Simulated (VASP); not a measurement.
# Dy2Ti (F-43m) in VASP: single point with PBE

Aim: the single point of Dy2Ti with PBE.

Program: VASP 6.6.1. These are calculated values, not measurements. Logs are shortened: lines on timing, memory, paths and dates and some standing lists are left out, and cuts for length are marked.

### Step 1. The cell of the first run

It takes space group F-43m (No. 216, cubic). Conventional cell: a = 7.159 Å, b = 7.159 Å, c = 7.159 Å, α = 90.00°, β = 90.00°, γ = 90.00°. Dy (site symmetry -43m) has 4 Dy at 3.10 Å and 4 Ti at 3.10 Å within 4.1 Å. Dy (site symmetry -43m) has 4 Dy at 3.10 Å and 6 Ti at 3.58 Å within 4.1 Å. Ti (site symmetry -43m) has 10 Dy at 3.10 to 3.58 Å within 4.1 Å.

The cell was generated, and may not be a known phase.

### Step 2. Single point, PBE

Input file INCAR:

```
ALGO = Normal
EDIFF = 1E-6
ENCUT = 600
GGA = PE
GGA_COMPAT = False
ISIF = 2
ISMEAR = 0
LASPH = True
LCHARG = True
LELF = True
LMAXMIX = 6
LREAL = False
LVHAR = True
LWAVE = False
NBANDS = 33
NELM = 200
PREC = Accurate
SIGMA = 0.2
```

Input file KPOINTS:

```
k-points
0
Gamma
  5 5 5
```

Input file POSCAR:

```
Dy2Ti
1.0
    0.0000000000      3.5795586081      3.5795586081
    3.5795586081      0.0000000000      3.5795586081
    3.5795586081      3.5795586081      0.0000000000
Dy Ti
2 1
Direct
    0.7500000000      0.7500000000      0.7500000000
    0.5000000000      0.5000000000      0.5000000000
    0.0000000000      0.0000000000      0.0000000000
```

Potentials or basis: VASP PAW PBE potentials, release 64 (Dy, Ti_sv).

Command:

```sh
> cat potpaw_PBE.64/Dy/POTCAR potpaw_PBE.64/Ti_sv/POTCAR > POTCAR
> mpirun -np 1 vasp_std > vasp.out
```

OUTCAR:

```text
EDIFF = 1E-6
   ENCUT = 600
   GGA = PE
   ISIF = 2
   ISMEAR = 0
   LASPH = True
   LREAL = False
   NELM = 200
   PREC = Accurate

 ion  position               nearest neighbor table
   1  0.750  0.750  0.750-   2 3.10   2 3.10   2 3.10   2 3.10   3 3.10   3 3.10   3 3.10   3 3.10

   2  0.500  0.500  0.500-   1 3.10   1 3.10   1 3.10   1 3.10
   3  0.000  0.000  0.000-   1 3.10   1 3.10   1 3.10   1 3.10

  LATTYP: Found a face centered cubic cell.
 ALAT       =     7.1591172162

  Lattice vectors:

 A1 = (   0.0000000000,   3.5795586081,   3.5795586081)
 A2 = (   3.5795586081,   0.0000000000,   3.5795586081)
 A3 = (   3.5795586081,   3.5795586081,   0.0000000000)

Analysis of symmetry for initial positions (statically):
=====================================================================
 Subroutine PRICEL returns:
 Original cell was already a primitive cell.

 Routine SETGRP: Setting up the symmetry group for a
 face centered cubic supercell.

 Subroutine GETGRP returns: Found 24 space group operations
 (whereof 24 operations were pure point group operations)
 out of a pool of 48 trial point group operations.

The static configuration has the point symmetry T_d .

Analysis of symmetry for dynamics (positions and initial velocities):
=====================================================================
 Subroutine PRICEL returns:
 Original cell was already a primitive cell.

 Routine SETGRP: Setting up the symmetry group for a
 face centered cubic supercell.

 Subroutine GETGRP returns: Found 24 space group operations
 (whereof 24 operations were pure point group operations)
 out of a pool of 48 trial point group operations.

The dynamic configuration has the point symmetry T_d .

 Subroutine INISYM returns: Found 24 space group operations
 (whereof 24 operations are pure point group operations),
 and found     1 'primitive' translations

----------------------------------------------------------------------------------------

                                     Primitive cell

  volume of cell :      91.7315

  direct lattice vectors                    reciprocal lattice vectors
     0.000000000  3.579558608  3.579558608    -0.139682026  0.139682026  0.139682026
     3.579558608  0.000000000  3.579558608     0.139682026 -0.139682026  0.139682026
     3.579558608  3.579558608  0.000000000     0.139682026  0.139682026 -0.139682026

  length of vectors
     5.062260331  5.062260331  5.062260331     0.241936367  0.241936367  0.241936367

  position of ions in fractional coordinates (direct lattice)
     0.750000000  0.750000000  0.750000000
     0.500000000  0.500000000  0.500000000
     0.000000000  0.000000000  0.000000000

  ion indices of the primitive-cell ions
   primitive index   ion index
                 1           1
                 2           2
                 3           3

----------------------------------------------------------------------------------------

 KPOINTS: k-points

Automatic generation of k-mesh.
 Grid dimensions read from file:
 generate k-points for:    5    5    5

 Generating k-lattice:

  Cartesian coordinates                     Fractional coordinates (reciprocal lattice)
    -0.027936405  0.027936405  0.027936405     0.200000000  0.000000000  0.000000000
     0.027936405 -0.027936405  0.027936405     0.000000000  0.200000000  0.000000000
     0.027936405  0.027936405 -0.027936405     0.000000000  0.000000000  0.200000000

  Length of vectors
     0.048387273  0.048387273  0.048387273

  Shift w.r.t. Gamma in fractional coordinates (k-lattice)
     0.000000000  0.000000000  0.000000000

 Subroutine IBZKPT returns following result:
 ===========================================

 Found     10 irreducible k-points:

 Following reciprocal coordinates:
            Coordinates               Weight
  0.000000  0.000000  0.000000      1.000000
  0.200000  0.000000  0.000000      8.000000
  0.400000  0.000000  0.000000      8.000000
  0.200000  0.200000  0.000000      6.000000
  0.400000  0.200000  0.000000     24.000000
 -0.400000  0.200000  0.000000     24.000000
 -0.200000  0.200000  0.000000     12.000000
  0.400000  0.400000  0.000000      6.000000
 -0.400000  0.400000  0.000000     12.000000
 -0.400000  0.400000  0.200000     24.000000
   k-points           NKPTS =     10   k-points in BZ     NKDIM =     10   number of bands    NBANDS=     33
   number of dos      NEDOS =    301   number of ions     NIONS =      3
   total plane-waves  NPLWV =  64000
   dimension x,y,z NGX =    40 NGY =   40 NGZ =   40
   dimension x,y,z NGXF=    80 NGYF=   80 NGZF=   80
   ions per type =               2   1
   NGX,Y,Z   is equivalent  to a cutoff of  13.14, 13.14, 13.14 a.u.
   NGXF,Y,Z  is equivalent  to a cutoff of  26.27, 26.27, 26.27 a.u.
 SYSTEM =  unknown system
   PREC   = accura    normal or accurate (medium, high low for compatibility)
   ISTART =      0    job   : 0-new  1-cont  2-samecut
   ICHARG =      2    charge: 1-file 2-atom 10-const
   ISPIN  =      1    spin polarized calculation?
   LNONCOLLINEAR =      F non collinear calculations
   LSORBIT =      F    spin-orbit coupling
   LASPH  =      T    aspherical Exc in radial PAW
   ENCUT  =  600.0 eV  44.10 Ry    6.64 a.u.  10.11 10.11 10.11*2*pi/ulx,y,z
   NELM   =    200;   NELMIN=  2; NELMDL= -5     # of ELM steps
   EDIFF  = 0.1E-05   stopping-criterion for ELM
   LREAL  =      F    real-space projection
   EDIFFG = 0.1E-04   stopping-criterion for IOM
   NSW    =      0    number of steps for IOM
   IBRION =     -1    ionic relax: 0-MD 1-quasi-New 2-CG
   NFREE  =      0    steps in history (QN), initial steepest desc. (CG)
   ISIF   =      2    stress and relaxation
   ISYM   =      2    0-nonsym 1-usesym 2-fastsym
   POTIM  = 0.5000    time-step for ionic-motion
   TEBEG  =    0.0;   TEEND  =   0.0 temperature during run
   PSTRESS=    0.0 pullay stress
   NELECT =      52.0000    total number of electrons
   NUPDOWN=      -1.0000    fix difference up-down
   EMIN   =  10.00;   EMAX   =-10.00  energy-range for DOS
   EFERMI =   0.00;   METHOD = LEGACY
   ISMEAR =     0;   SIGMA  =   0.20  broadening in eV -4-tet -1-fermi 0-gaus
   EFERMI_NEDOS =   21; number of points for ismear=-14 and -15
   IALGO  =     38    algorithm
   IMIX   =      4    mixing-type and parameters
     AMIX     =   0.40;   BMIX     =  1.00
     AMIX_MAG =   1.60;   BMIX_MAG =  1.00
  volume/ion in A,a.u.               =      30.58       206.34
  Fermi-wavevector in a.u.,A,eV,Ry     =   1.354887  2.560366 24.976477  1.835719
  Thomas-Fermi vector in A             =   2.482021
   LORBIT       =      0    0 simple, 1 ext, 2 COOP (PROOUT), +10 PAW based schemes
   GGA     = PE    functional components
   LHFCALC =     F    Hartree Fock is set to
   AEXX    =    0.0000 exact exchange contribution
   IVDW    =     0    specifies the selected vdW correction
   LEPSILON=     F    determine dielectric tensor
   LRPA    =     F    only Hartree local field effects (RPA)
 non-spin polarized calculation
 Gauss-broadening in eV      SIGMA  =   0.20
  energy-cutoff  :      600.00
  volume of cell :       91.73
 maximum number of plane-waves:      3119
   NGX = 21   NGY = 21   NGZ = 21

 number of electron      51.9999993 magnetization

 Free energy of the ion-electron system (eV)
  ---------------------------------------------------
  ext. energy  EPLUGINS =         0.00000000
  ---------------------------------------------------
  free energy    TOTEN  =       -13.84964951 eV

  energy without entropy =      -12.87399439  energy(sigma->0) =      -13.36182195

 E-fermi :   2.6432     XC(G=0):  -9.7271

 val. band max:        2.6429416111   @ k =   0.4000   0.2000   0.0000
 cond. band min:       2.6452792571   @ k =  -0.4000   0.2000   0.0000
 fundamental gap:      0.0023376460
 Fermi energy:         2.6432259803

 k-point     1 :       0.0000    0.0000    0.0000
  band No.  band energies     occupation
      1     -54.4911      2.00000
      2     -42.4104      2.00000
      3     -42.1692      2.00000
      4     -30.7351      2.00000
      5     -30.7351      2.00000
      6     -30.7351      2.00000
[... 25 lines left out ...]
     32       2.9131      0.05632
     33       4.0617      0.00000

 k-point     2 :       0.2000    0.0000    0.0000
  band No.  band energies     occupation
      1     -54.4910      2.00000
      2     -42.3979      2.00000
      3     -42.1822      2.00000
      4     -30.7352      2.00000
      5     -30.7352      2.00000
      6     -30.7350      2.00000
[... 25 lines left out ...]
     32       3.0092      0.00966
     33       3.7141      0.00000

 k-point     3 :       0.4000    0.0000    0.0000
  band No.  band energies     occupation
      1     -54.4910      2.00000
      2     -42.3734      2.00000
      3     -42.2075      2.00000
      4     -30.7354      2.00000
      5     -30.7354      2.00000
      6     -30.7347      2.00000
[... 25 lines left out ...]
     32       3.1166      0.00082
     33       3.1402      0.00044

 k-point     4 :       0.2000    0.2000    0.0000
  band No.  band energies     occupation
      1     -54.4910      2.00000
      2     -42.3933      2.00000
      3     -42.1869      2.00000
      4     -30.7354      2.00000
      5     -30.7354      2.00000
      6     -30.7347      2.00000
[... 25 lines left out ...]
     32       3.0340      0.00572
     33       3.0340      0.00572

 k-point     5 :       0.4000    0.2000    0.0000
  band No.  band energies     occupation
      1     -54.4910      2.00000
      2     -42.3711      2.00000
      3     -42.2098      2.00000
      4     -30.7357      2.00000
      5     -30.7356      2.00000
      6     -30.7344      2.00000
[... 25 lines left out ...]
     32       3.1504      0.00034
     33       3.2902      0.00000

 k-point     6 :      -0.4000    0.2000    0.0000
  band No.  band energies     occupation
      1     -54.4910      2.00000
      2     -42.3608      2.00000
      3     -42.2204      2.00000
      4     -30.7360      2.00000
      5     -30.7355      2.00000
      6     -30.7342      2.00000
[... 25 lines left out ...]
     32       3.2235      0.00004
     33       3.4162      0.00000

 k-point     7 :      -0.2000    0.2000    0.0000
  band No.  band energies     occupation
      1     -54.4910      2.00000
      2     -42.3803      2.00000
      3     -42.2004      2.00000
      4     -30.7357      2.00000
      5     -30.7353      2.00000
      6     -30.7345      2.00000
[... 25 lines left out ...]
     32       3.1376      0.00047
     33       3.2696      0.00001

 k-point     8 :       0.4000    0.4000    0.0000
  band No.  band energies     occupation
      1     -54.4910      2.00000
      2     -42.3564      2.00000
      3     -42.2249      2.00000
      4     -30.7359      2.00000
      5     -30.7359      2.00000
      6     -30.7342      2.00000
[... 25 lines left out ...]
     32       3.2015      0.00008
     33       3.2015      0.00008

 k-point     9 :      -0.4000    0.4000    0.0000
  band No.  band energies     occupation
      1     -54.4910      2.00000
      2     -42.3485      2.00000
      3     -42.2329      2.00000
      4     -30.7361      2.00000
      5     -30.7358      2.00000
      6     -30.7341      2.00000
[... 25 lines left out ...]
     32       3.3976      0.00000
     33       3.4296      0.00000

 k-point    10 :      -0.4000    0.4000    0.2000
  band No.  band energies     occupation
      1     -54.4910      2.00000
      2     -42.3535      2.00000
      3     -42.2279      2.00000
      4     -30.7361      2.00000
      5     -30.7357      2.00000
      6     -30.7340      2.00000
[... 25 lines left out ...]
     32       3.3270      0.00000
     33       3.3792      0.00000

------------------------ aborting loop because EDIFF is reached ----------------------------------------

  FORCE on cell =-STRESS in cart. coord.  units (eV):
  Direction    XX          YY          ZZ          XY          YZ          ZX
  --------------------------------------------------------------------------------------
  -------------------------------------------------------------------------------------
  Total       -1.5051527     -1.5051527     -1.5051527     -0.0000000      0.0000000     -0.0000000
  in kB      -26.2889188    -26.2889188    -26.2889188     -0.0000000      0.0000000     -0.0000000
  external PRESSURE =     -26.2889188 kB  Pullay stress =       0.0000000 kB

 VOLUME and BASIS-vectors are now :
 -----------------------------------------------------------------------------
  energy-cutoff  :      600.00
  volume of cell :       91.73
      direct lattice vectors                 reciprocal lattice vectors
     0.000000000  3.579558608  3.579558608    -0.139682026  0.139682026  0.139682026
     3.579558608  0.000000000  3.579558608     0.139682026 -0.139682026  0.139682026
     3.579558608  3.579558608  0.000000000     0.139682026  0.139682026 -0.139682026

 POSITION                                       TOTAL-FORCE (eV/Angst)
 -----------------------------------------------------------------------------------
      5.36934      5.36934      5.36934         0.000000      0.000000      0.000000
      3.57956      3.57956      3.57956        -0.000000     -0.000000      0.000000
      0.00000      0.00000      0.00000        -0.000000     -0.000000     -0.000000
 -----------------------------------------------------------------------------------
    total drift:                                0.000000      0.000000      0.000000

  FREE ENERGIE OF THE ION-ELECTRON SYSTEM (eV)
  ---------------------------------------------------
  free  energy   TOTEN  =       -13.8496495142 eV

  energy  without entropy=      -12.8739943904  energy(sigma->0) =      -13.36182195
```

Run time: 9 min. Hardware: 1 thread of Intel Xeon 8481C, shared host; peak memory 0.27 GiB.

What came out:

* Free energy: -13.8496 eV
* Pressure: -2.6 GPa
* Band gap on the k mesh: zero (bands 26 and 27 overlap by 0.06 eV)

Levels at points of the mesh, in eV from the Fermi level:
```tsv
k point	band 24	band 25	band 26	band 27	band 28	band 29
(0.00, 0.00, 0.00)	-0.03	-0.03	0.03	0.04	0.04	0.04
```

Caveat: spin-orbit coupling is left out, which moves the levels of the heavy elements; semilocal functionals describe open f shells poorly, which spoils levels, moments and volumes. Spin polarisation is off, so any magnetic state and its effect on volume and gap are missing.
